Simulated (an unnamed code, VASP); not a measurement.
## SnO2 in VASP and in the unnamed code

```
CELL_PARAMETERS angstrom
6.00021 -2.00007 -5.12368
-2.00007 6.00021 -5.12368
8.00027 8.00027 0.00000
ATOMIC_POSITIONS crystal
Sn 0.62500 0.87500 0.25000
Sn 0.12500 0.37500 0.25000
Sn 0.37500 0.12500 0.50000
Sn 0.87500 0.62500 0.50000
Sn 0.12500 0.37500 0.75000
Sn 0.62500 0.87500 0.75000
Sn 0.87500 0.62500 0.00000
Sn 0.37500 0.12500 0.00000
Sn 0.00000 0.00000 0.00000
Sn 0.50000 0.50000 0.00000
Sn 0.75000 0.25000 0.25000
Sn 0.25000 0.75000 0.25000
Sn 0.50000 0.50000 0.50000
Sn 0.00000 0.00000 0.50000
Sn 0.25000 0.75000 0.75000
Sn 0.75000 0.25000 0.75000
O 0.20348 0.20348 0.39826
O 0.70348 0.70348 0.39826
O 0.95348 0.45348 0.64826
O 0.45348 0.95348 0.64826
O 0.70348 0.70348 0.89826
O 0.20348 0.20348 0.89826
O 0.45348 0.95348 0.14826
O 0.95348 0.45348 0.14826
O 0.42152 0.67152 0.35174
O 0.92152 0.17152 0.35174
O 0.17152 0.92152 0.60174
O 0.67152 0.42152 0.60174
O 0.92152 0.17152 0.85174
O 0.42152 0.67152 0.85174
O 0.67152 0.42152 0.10174
O 0.17152 0.92152 0.10174
O 0.79652 0.79652 0.10174
O 0.29652 0.29652 0.10174
O 0.54652 0.04652 0.35174
O 0.04652 0.54652 0.35174
O 0.29652 0.29652 0.60174
O 0.79652 0.79652 0.60174
O 0.04652 0.54652 0.85174
O 0.54652 0.04652 0.85174
O 0.82848 0.07848 0.14826
O 0.32848 0.57848 0.14826
O 0.57848 0.32848 0.39826
O 0.07848 0.82848 0.39826
O 0.32848 0.57848 0.64826
O 0.82848 0.07848 0.64826
O 0.07848 0.82848 0.89826
O 0.57848 0.32848 0.89826
```

Alike in both runs: task single point; functional PBE; k mesh 2 × 2 × 1; occupations gaussian, width 0.05 eV; no spin polarisation.

|  | VASP | unnamed code |
| --- | --- | --- |
| version | VASP 6.6.1 | unnamed code |
| potentials or method | VASP PAW PBE potentials, release 64 (Sn_d, O) | scalar-relativistic, plane waves, PAW |
| plane-wave cutoff (eV) | 520 | 420 |
| valence electrons in the cell | 416 | 416 |

|  | VASP | unnamed code | unnamed code less VASP |
| --- | --- | --- | --- |
| gap on the k mesh at the Fermi level (eV) | 1.68 | 1.69 | +0.011 |
| rms of the force components (eV/Å) | 0.029 | 0.016 | -0.0131 |

Atom by atom the forces differ by 0.013 eV/Å (rms over components). The functional is the same, so the differences come from potentials, cutoffs and numerics.

The k mesh is coarse, so the values compare programs but aren't converged.

Run times:

|  | VASP | unnamed code |
| --- | --- | --- |
| wall time | not given | 7.2 s |
| run on | 1 MPI rank | 4 threads |
| processor | Intel Xeon Platinum 8481C (Sapphire Rapids) | Intel Xeon Platinum 8375C (Ice Lake) |
| GPUs | 1 NVIDIA H100 GPU | none |
| launch command | `mpirun -np 1 vasp_std > vasp.out` | `dft run input.yaml --threads 4 --pin off --max-ram 10240MiB --backend cpu --events-out ev --progress --plain --runs-dir out` |

Each run was timed once on a shared host, so it is rough. A time includes anything else that the run computed. The unnamed code was a development build.
